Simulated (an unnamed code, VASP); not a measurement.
**One calculation of ZrO2, two programs**

```
Zr O
1.0
     0.00000    2.61105    2.49697
     2.61105    0.00000    2.49697
     2.61105    2.61105    0.00000
Zr O
1 2
Cartesian
  0.0000 0.0000 0.0000
  1.3055 1.3055 1.2485
  3.9166 3.9166 3.7455
```

Change from the starting cell: strain +0.030 along x and y, -0.015 along z, atoms carried along.

Alike in both runs: task single point; functional PBE; k mesh 8 × 8 × 8; occupations gaussian, width 0.05 eV; no spin polarisation.

|  | VASP | unnamed code |
| --- | --- | --- |
| version | VASP 6.6.1 | unnamed code |
| potentials or method | VASP PAW PBE potentials, release 64 (Zr_sv, O), cutoff 600 eV | scalar-relativistic, plane waves, PAW |
| valence electrons in the cell | 24 | 24 |

|  | VASP | unnamed code | unnamed code less VASP |
| --- | --- | --- | --- |
| gap on the k mesh at the Fermi level (eV) | 2.73 | 2.74 | +0.007 |
| least direct gap on the mesh (eV) | 3.19 | 3.20 | +0.007 |
| pressure (GPa) | -3.7 | -3.8 | -0.06 |
| traceless stress, the component that is largest in VASP (GPa) | 12.38 | 12.39 | +0.004 |

Cost of the runs:

|  | VASP | unnamed code |
| --- | --- | --- |
| wall time | not given | 1.7 s |
| run on | 1 core | 1 thread |
| processor | Intel Xeon 8259CL | Intel Xeon at 2.7 GHz |
| launch command | `mpirun -np 1 vasp_std > vasp.out` | `dft run input.yaml --threads 1 --pin off --max-ram 2560MiB --backend cpu --events-out ev --progress --plain --runs-dir out` |

Each run was timed once on a host shared with other jobs, which can slow it. A time includes anything else that the run computed. The unnamed code was a development build.
